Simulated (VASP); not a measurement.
# TePb (Fm-3m) in VASP: elastic constants with LDA

Aim: the elastic constants of TePb with LDA.

All numbers are computed with VASP 6.6.1; they aren't measurements. Logs are shortened: lines on timing, memory, paths and dates and some standing lists are left out, and cuts for length are marked.

### Step 1. The cell of the first run

It takes space group Fm-3m (No. 225, cubic). Conventional cell: a = 6.079 Å, b = 6.079 Å, c = 6.079 Å, α = 90.00°, β = 90.00°, γ = 90.00°. Te (site symmetry m-3m) has 6 Pb at 3.04 Å within 4.0 Å. Pb (site symmetry m-3m) has 6 Te at 3.04 Å within 4.0 Å.

### Step 2. Elastic constants, LDA

File INCAR:

```
SYSTEM = TePb
  PREC = Accurate
  ENCUT = 600
  EDIFF = 1E-8
  ISMEAR = 0
  SIGMA = 0.01
  LREAL = .FALSE.
  LASPH = .TRUE.
  NELM = 80
  ALGO = Normal
  ISIF = 3
  LWAVE = .FALSE.
  LCHARG = .FALSE.
  GGA = CA
  IBRION = 6
  NFREE = 2
  POTIM = 0.015
  NSW = 1
```

File KPOINTS:

```
Automatic mesh
0
G
  6 6 6
  0 0 0
```

File POSCAR:

```
TePb
1.0
    0.0000000000      3.0393846266      3.0393846266
    3.0393846266      0.0000000000      3.0393846266
    3.0393846266      3.0393846266      0.0000000000
Te Pb
1 1
Direct
    0.5000000000      0.5000000000      0.5000000000
    0.0000000000      0.0000000000      0.0000000000
```

Potentials or basis: VASP PAW LDA potentials, release 64 (Te, Pb_d).

Launch:

```console
$ cat potpaw_LDA.64/Te/POTCAR potpaw_LDA.64/Pb_d/POTCAR > POTCAR
$ mpirun -np 1 vasp_std > vasp.out
```

OUTCAR:

```text
SYSTEM = TePb
   PREC = Accurate
   ENCUT = 600
   EDIFF = 1E-8
   ISMEAR = 0
   LREAL = .FALSE.
   LASPH = .TRUE.
   NELM = 80
   ISIF = 3
   GGA = CA
   IBRION = 6
   NFREE = 2
   POTIM = 0.015
   NSW = 1

 ion  position               nearest neighbor table
   1  0.500  0.500  0.500-   2 3.04   2 3.04   2 3.04   2 3.04   2 3.04   2 3.04
   2  0.000  0.000  0.000-   1 3.04   1 3.04   1 3.04   1 3.04   1 3.04   1 3.04

  LATTYP: Found a face centered cubic cell.
 ALAT       =     6.0787692532

  Lattice vectors:

 A1 = (   0.0000000000,   3.0393846266,   3.0393846266)
 A2 = (   3.0393846266,   0.0000000000,   3.0393846266)
 A3 = (   3.0393846266,   3.0393846266,   0.0000000000)

Analysis of symmetry for initial positions (statically):
=====================================================================
 Subroutine PRICEL returns:
 Original cell was already a primitive cell.

 Routine SETGRP: Setting up the symmetry group for a
 face centered cubic supercell.

 Subroutine GETGRP returns: Found 48 space group operations
 (whereof 48 operations were pure point group operations)
 out of a pool of 48 trial point group operations.

The static configuration has the point symmetry O_h .

Analysis of symmetry for dynamics (positions and initial velocities):
=====================================================================
 Subroutine PRICEL returns:
 Original cell was already a primitive cell.

 Routine SETGRP: Setting up the symmetry group for a
 face centered cubic supercell.

 Subroutine GETGRP returns: Found 48 space group operations
 (whereof 48 operations were pure point group operations)
 out of a pool of 48 trial point group operations.

The dynamic configuration has the point symmetry O_h .

 Subroutine INISYM returns: Found 48 space group operations
 (whereof 48 operations are pure point group operations),
 and found     1 'primitive' translations

----------------------------------------------------------------------------------------

                                     Primitive cell

  volume of cell :      56.1548

  direct lattice vectors                    reciprocal lattice vectors
     0.000000000  3.039384627  3.039384627    -0.164506985  0.164506985  0.164506985
     3.039384627  0.000000000  3.039384627     0.164506985 -0.164506985  0.164506985
     3.039384627  3.039384627  0.000000000     0.164506985  0.164506985 -0.164506985

  length of vectors
     4.298338960  4.298338960  4.298338960     0.284934456  0.284934456  0.284934456

  position of ions in fractional coordinates (direct lattice)
     0.500000000  0.500000000  0.500000000
     0.000000000  0.000000000  0.000000000

  ion indices of the primitive-cell ions
   primitive index   ion index
                 1           1
                 2           2

----------------------------------------------------------------------------------------

 KPOINTS: Automatic mesh

Automatic generation of k-mesh.
 Grid dimensions read from file:
 generate k-points for:    6    6    6

 Generating k-lattice:

  Cartesian coordinates                     Fractional coordinates (reciprocal lattice)
    -0.027417831  0.027417831  0.027417831     0.166666667  0.000000000  0.000000000
     0.027417831 -0.027417831  0.027417831     0.000000000  0.166666667  0.000000000
     0.027417831  0.027417831 -0.027417831     0.000000000  0.000000000  0.166666667

  Length of vectors
     0.047489076  0.047489076  0.047489076

  Shift w.r.t. Gamma in fractional coordinates (k-lattice)
     0.000000000  0.000000000  0.000000000

 Subroutine IBZKPT returns following result:
 ===========================================

 Found     16 irreducible k-points:

 Following reciprocal coordinates:
            Coordinates               Weight
  0.000000  0.000000  0.000000      1.000000
  0.166667  0.000000  0.000000      8.000000
  0.333333  0.000000  0.000000      8.000000
  0.500000  0.000000  0.000000      4.000000
[... 52 lines left out ...]
  Fermi-wavevector in a.u.,A,eV,Ry     =   1.160439  2.192913 18.321875  1.346620
  Thomas-Fermi vector in A             =   2.297022
   LORBIT       =      0    0 simple, 1 ext, 2 COOP (PROOUT), +10 PAW based schemes
   GGA     = CA    functional components
   LHFCALC =     F    Hartree Fock is set to
   AEXX    =    0.0000 exact exchange contribution
   IVDW    =     0    specifies the selected vdW correction
   LEPSILON=     F    determine dielectric tensor
   LRPA    =     F    only Hartree local field effects (RPA)
 finite differences with symmetry
 non-spin polarized calculation
 Gauss-broadening in eV      SIGMA  =   0.01
  energy-cutoff  :      600.00
  volume of cell :       56.15
 maximum number of plane-waves:      1895
 NGX is ok and might be reduce to    36
   NGX = 17   NGY = 17   NGZ = 17

--------------------------------------- Ionic step        1  -------------------------------------------

 number of electron      19.9999999 magnetization

 Free energy of the ion-electron system (eV)
  ---------------------------------------------------
  ext. energy  EPLUGINS =         0.00000000
  ---------------------------------------------------
  free energy    TOTEN  =        -8.52674284 eV

  energy without entropy =       -8.52674284  energy(sigma->0) =       -8.52674284

------------------------ aborting loop because EDIFF is reached ----------------------------------------

  FORCE on cell =-STRESS in cart. coord.  units (eV):
  Direction    XX          YY          ZZ          XY          YZ          ZX
  --------------------------------------------------------------------------------------
  -------------------------------------------------------------------------------------
  Total        3.5745917      3.5745917      3.5745917     -0.0000000      0.0000000     -0.0000000
  in kB      101.9882277    101.9882277    101.9882277     -0.0000000      0.0000000     -0.0000000
  external PRESSURE =     101.9882277 kB  Pullay stress =       0.0000000 kB
[... 89 lines left out ...]
  FREE ENERGIE OF THE ION-ELECTRON SYSTEM (eV)
  ---------------------------------------------------
  free  energy   TOTEN  =        -8.4626078781 eV

  energy  without entropy=       -8.4626078781  energy(sigma->0) =       -8.46260788

[... ionic steps 4 to 14 ...]

--------------------------------------- Ionic step       15  -------------------------------------------

 number of electron      19.9999999 magnetization

------------------------ aborting loop because EDIFF is reached ----------------------------------------
[... 67 lines left out ...]
--------------------------------------- Ionic step       17  -------------------------------------------

 number of electron      19.9999999 magnetization

 Free energy of the ion-electron system (eV)
  ---------------------------------------------------
  ext. energy  EPLUGINS =         0.00000000
  ---------------------------------------------------
  free energy    TOTEN  =        -8.52658432 eV

  energy without entropy =       -8.52658432  energy(sigma->0) =       -8.52658432

 E-fermi :   8.2379     XC(G=0): -10.4024

 val. band max:        8.1394720342   @ k =   0.5000   0.0000   0.0000
 cond. band min:       8.3005538908   @ k =   0.5000   0.0000   0.0000
 fundamental gap:      0.1610818566
 Fermi energy:         8.2379262737

 k-point     1 :       0.0000    0.0000    0.0000
  band No.  band energies     occupation
      1      -9.0740      2.00000
      2      -9.0739      2.00000
      3      -9.0422      2.00000
      4      -9.0422      2.00000
      5      -9.0422      2.00000
      6      -5.7232      2.00000
      7       2.9082      2.00000
      8       5.9397      2.00000
      9       5.9403      2.00000
     10       5.9403      2.00000
     11      12.1923      0.00000
     12      12.1923      0.00000
     13      12.1950      0.00000
     14      13.3771      0.00000
[... 377 lines left out ...]
      1      -9.1724      2.00000
      2      -9.0868      2.00000
      3      -9.0354      2.00000
      4      -9.0128      2.00000
      5      -8.9998      2.00000
      6      -3.2224      2.00000
      7      -1.1165      2.00000
      8       2.7687      2.00000
      9       5.1676      2.00000
     10       5.7759      2.00000
     11      11.0495      0.00000
     12      11.1231      0.00000
     13      13.7992      0.00000
     14      13.8314      0.00000

 [... further k-points ...]

------------------------ aborting loop because EDIFF is reached ----------------------------------------

  FORCE on cell =-STRESS in cart. coord.  units (eV):
  Direction    XX          YY          ZZ          XY          YZ          ZX
  --------------------------------------------------------------------------------------
  -------------------------------------------------------------------------------------
  Total        3.5780250      3.5719183      3.5719183      0.0000000     -0.0000000     -0.0000000
  in kB      102.0861836    101.9119497    101.9119497      0.0000000     -0.0000000     -0.0000000
  external PRESSURE =     101.9700277 kB  Pullay stress =       0.0000000 kB
[... 17 lines left out ...]
  FREE ENERGIE OF THE ION-ELECTRON SYSTEM (eV)
  ---------------------------------------------------
  free  energy   TOTEN  =        -8.5265843183 eV

  energy  without entropy=       -8.5265843183  energy(sigma->0) =       -8.52658432

 INTERNAL STRAIN TENSORS FROM STRAINED CELLS
 ============================================

 INTERNAL STRAIN TENSOR FOR ION    1 for displacements in x,y,z  (eV/Angst):
          X           Y           Z          XY          YZ          ZX
  --------------------------------------------------------------------------------
  x     0.00000    -0.00000    -0.00000    -0.00000    -0.00000     0.00000
  y     0.00000    -0.00000     0.00000     0.00000     0.00000     0.00000
  z     0.00000     0.00000    -0.00000     0.00000    -0.00000     0.00000

 INTERNAL STRAIN TENSORS FROM DISPLACED ATOMS
 ============================================

 INTERNAL STRAIN TENSOR FOR ION    1 for displacements in x,y,z  (eV/Angst):
          X           Y           Z          XY          YZ          ZX
  --------------------------------------------------------------------------------
  x     0.00000     0.00000     0.00000     0.00000     0.00000     0.00000
  y     0.00000     0.00000     0.00000     0.00000     0.00000     0.00000
  z     0.00000     0.00000     0.00000     0.00000     0.00000     0.00000

 INTERNAL STRAIN TENSOR FOR ION    2 for displacements in x,y,z  (eV/Angst):
          X           Y           Z          XY          YZ          ZX
  --------------------------------------------------------------------------------
  x     0.00000     0.00000     0.00000     0.00000     0.00000     0.00000
  y     0.00000     0.00000     0.00000     0.00000     0.00000     0.00000
  z     0.00000     0.00000     0.00000     0.00000     0.00000     0.00000

 Eigenvectors and eigenvalues of the dynamical matrix
 ----------------------------------------------------

   1 f  =    2.109780 THz    13.256141 2PiTHz   70.374698 cm-1     8.725347 meV
             X         Y         Z           dx          dy          dz
      3.039385  3.039385  3.039385     0.000000    0.786265    0.000000
      0.000000  0.000000  0.000000     0.000000   -0.617889    0.000000
[... 21 lines left out ...]
   6 f/i=    0.001442 THz     0.009058 2PiTHz    0.048089 cm-1     0.005962 meV
             X         Y         Z           dx          dy          dz
      3.039385  3.039385  3.039385     0.000000    0.000000   -0.617889
      0.000000  0.000000  0.000000     0.000000    0.000000   -0.786265

--------------------------------------------------------------------------------------------------------

 ELASTIC MODULI CONTR FROM IONIC RELAXATION (kBar)
 Direction    XX          YY          ZZ          XY          YZ          ZX
 --------------------------------------------------------------------------------
 XX           0.0000      0.0000      0.0000      0.0000      0.0000      0.0000
 YY           0.0000      0.0000      0.0000      0.0000      0.0000      0.0000
 ZZ           0.0000      0.0000      0.0000      0.0000      0.0000      0.0000
 XY           0.0000      0.0000      0.0000      0.0000      0.0000      0.0000
 YZ           0.0000      0.0000      0.0000      0.0000      0.0000      0.0000
 ZX           0.0000      0.0000      0.0000      0.0000      0.0000      0.0000
 --------------------------------------------------------------------------------

 TOTAL ELASTIC MODULI (kBar)
 Direction    XX          YY          ZZ          XY          YZ          ZX
 --------------------------------------------------------------------------------
 XX        2427.7527     25.3523     25.3523     -0.0000     -0.0000     -0.0000
 YY          25.3523   2427.7527     25.3523     -0.0000      0.0000      0.0000
 ZZ          25.3523     25.3523   2427.7527     -0.0000      0.0000      0.0000
 XY          -0.0000     -0.0000     -0.0000    137.9167     -0.0000      0.0000
 YZ          -0.0000      0.0000      0.0000     -0.0000    137.9167      0.0000
 ZX          -0.0000      0.0000      0.0000      0.0000      0.0000    137.9167
 --------------------------------------------------------------------------------
```

It took 4.8 min on 1 thread of Intel Xeon 6975P-C (Granite Rapids), shared host; peak memory 0.23 GiB.

Results:

```yaml
Elastic_constants_C11_C12_C44: 253, 13, 14 GPa
Voigt_bulk_modulus: 93 GPa
Highest_phonon_frequency_at_Γ_LO-TO_splitting_left_out: 70 cm⁻¹
```

Phonon frequencies in cm⁻¹ (negative: imaginary):
```tsv
q point	frequencies
(0.000, 0.000, 0.000)	0 0 0 70 70 70
```

Elastic tensor in Voigt notation (GPa, in the Cartesian axes of the cell as first typed):
```
253  13  13   0   0   0
 13 253  13   0   0   0
 13  13 253   0   0   0
  0   0   0  14   0   0
  0   0   0   0  14   0
  0   0   0   0   0  14
```

Clamped-ion elastic tensor (GPa):
```
253  13  13   0   0   0
 13 253  13   0   0   0
 13  13 253   0   0   0
  0   0   0  14   0   0
  0   0   0   0  14   0
  0   0   0   0   0  14
```

Note on the elastic constants: the cell is under a pressure of 10.2 GPa, the mean of the first three numbers on OUTCAR's first "in kB" line. VASP's IBRION = 6 tables leave the pressure out of the nine constants of the upper-left block (C11, C12, …, C33). This is a convention, and it matters only for a stressed cell: the moduli and the test of stability need the slopes of stress against strain, which include it. So 10.2 GPa was added to those nine, and the others, such as C44, are unchanged. That makes C11 253 GPa in place of 243, and the Voigt bulk modulus 93 GPa in place of 83. The table in the OUTCAR excerpt is as VASP printed it.

Caveat: the cell is under stress, which shifts elastic constants; spin-orbit coupling is left out, which moves the levels of the heavy elements.
